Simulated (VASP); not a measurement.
A run of VASP 6.6.1 is set up as follows.

Contents of INCAR:

```
PREC = Accurate ; ENCUT = 650
EDIFF = 1E-6 ; ISMEAR = 0
SIGMA = 0.05 ; LREAL = F
LASPH = T ; NELM = 120
ALGO = Normal ; ISIF = 2
LWAVE = F ; LCHARG = T
GGA = PE ; LELF = T
LVHAR = T ; NBANDS = 38
NELECT = 57.0 ; GGA_COMPAT = F
```

Contents of KPOINTS:

```
regular mesh
0
Gamma
  8 8 8
```

Contents of POSCAR:

```
Li4NbO5
1.0
   -3.8511876478      3.8511876478      1.6478617650
    3.8511876478     -3.8511876478      1.6478617650
    3.8511876478      3.8511876478     -1.6478617650
Li Nb O
4 1 5
Direct
    0.3340188153      0.1578391986      0.4918580139
    0.8421608014      0.3340188153      0.1761796167
    0.1578391986      0.6659811847      0.8238203833
    0.6659811847      0.8421608014      0.5081419861
    0.0000000000      0.0000000000      0.0000000000
    0.7594283594      0.0788716348      0.8382999942
    0.9211283652      0.7594283594      0.6805567246
    0.0788716348      0.2405716406      0.3194432754
    0.2405716406      0.9211283652      0.1617000058
    0.3816940608     -0.5659811847     -0.1842871239
```

Potentials or basis: VASP PAW PBE potentials, release 64 (Li_sv, Nb_sv, O).

The run is started by

```bash
$ cat potpaw_PBE.64/Li_sv/POTCAR potpaw_PBE.64/Nb_sv/POTCAR potpaw_PBE.64/O/POTCAR > POTCAR
$ mpirun -np 1 vasp_std > vasp.out
```

**Question.** What does it give for the largest force?

**Answer.** 6.391 eV/Å.

Forces in eV/Å, atoms in the order of the input:
```
Li   0.620  0.250  0.000
Li  -0.225 -0.053  0.000
Li  -0.214 -0.001  0.000
Li   0.234  0.617  0.000
Nb  -1.531 -3.101  0.000
O    3.924 -4.286  0.000
O   -6.388  0.184  0.000
O    2.529  0.186  0.000
O   -1.109  2.921  0.000
O    2.161  3.282  0.000
```

Caveat: the cell carries a net charge on a neutralising background, which shifts energy and pressure; an odd number of electrons without spin polarisation forces a metal; a magnetic or distorted state may lie lower.

Cost: the PBE single point behind this (10 atoms in its input) needed 35 min of wall time on one MPI rank of Intel Xeon 8259CL. The host was shared, so the time is rough.
